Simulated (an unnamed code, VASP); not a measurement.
MgH: VASP beside the unnamed code

The input INCAR:

```
SYSTEM = MgH
PREC = Accurate
ENCUT = 600
EDIFF = 1E-6
ISMEAR = 0
SIGMA = 0.1
LREAL = .False.
LASPH = .True.
NELM = 120
ALGO = Normal
ISIF = 2
LWAVE = .False.
LCHARG = .True.
GGA = PE
LELF = .True.
LVHAR = .True.
NBANDS = 8
GGA_COMPAT = .False.
```

File KPOINTS:

```
regular mesh
0
Gamma
  6 6 6
  0 0 0
```

The input POSCAR:

```
MgH
1.0
    2.8956260700      0.0000000000      0.0000000000
    0.0000000000      2.8956260700      0.0000000000
    0.0000000000      0.0000000000      2.8956260700
Mg H
1 1
Direct
    0.0000000000      0.0000000000      0.0000000000
    0.5000000000      0.5000000000      0.5000000000
```

Input for the unnamed code:

```yaml
crystal:
  lattice:
    - [2.89562607, 0.0, 0.0]
    - [0.0, 2.89562607, 0.0]
    - [0.0, 0.0, 2.89562607]
  atoms:
    - { symbol: Mg, position: [0.0, 0.0, 0.0] }
    - { symbol: H, position: [0.5, 0.5, 0.5] }
basis:
  ecutwfc: 420
kpoints:
  mp_grid: { grid: [6, 6, 6] }
hamiltonian:
  xc: pbe
scf:
  occupations: { method: gaussian, width: 0.1 }
  lower_state_search: "off"
output:
  forces: true
  stress: true
  eigenvalues: true
```

Change from the starting cell: species swapped into the BeCu type (Pm-3m, No. 221).

Alike in both runs: task single point; functional PBE; k mesh 6 × 6 × 6; occupations gaussian, width 0.1 eV; no spin polarisation.

|  | VASP | unnamed code |
| --- | --- | --- |
| version | VASP 6.6.1 | unnamed code |
| potentials or method | VASP PAW PBE potentials, release 64 (Mg, H) | scalar-relativistic, plane waves, PAW |
| plane-wave cutoff (eV) | 600 | 420 |
| valence electrons in the cell | 3 | 11 |

The unnamed code gave:

```
gap on the k mesh at the Fermi level (eV) : none
pressure (GPa)                            : 1.0
```

Question: Estimate VASP's values.

Answer: gap on the k mesh at the Fermi level (eV): none; pressure (GPa): 0.8.

A gap of «none» marks a metal or a gap that the smearing closes. VASP's potentials hold 3 valence electrons a cell and the unnamed code's 11, so a difference there can come from the potentials and not from the codes.

The k mesh is coarse, so the values compare programs but aren't converged.

Run times:

- unnamed code: 0.31 s of wall time on 1 thread of an Intel Xeon 6975P-C (Granite Rapids), started by `dft run input.yaml --threads 1 --pin off --max-ram 2560MiB --backend cpu --events-out ev --progress --plain --runs-dir out`.

Each time is that of a single run on a shared host, so it is rough. A run may also have computed things that aren't shown. The unnamed code was a development build. These times show the scale of the cost.
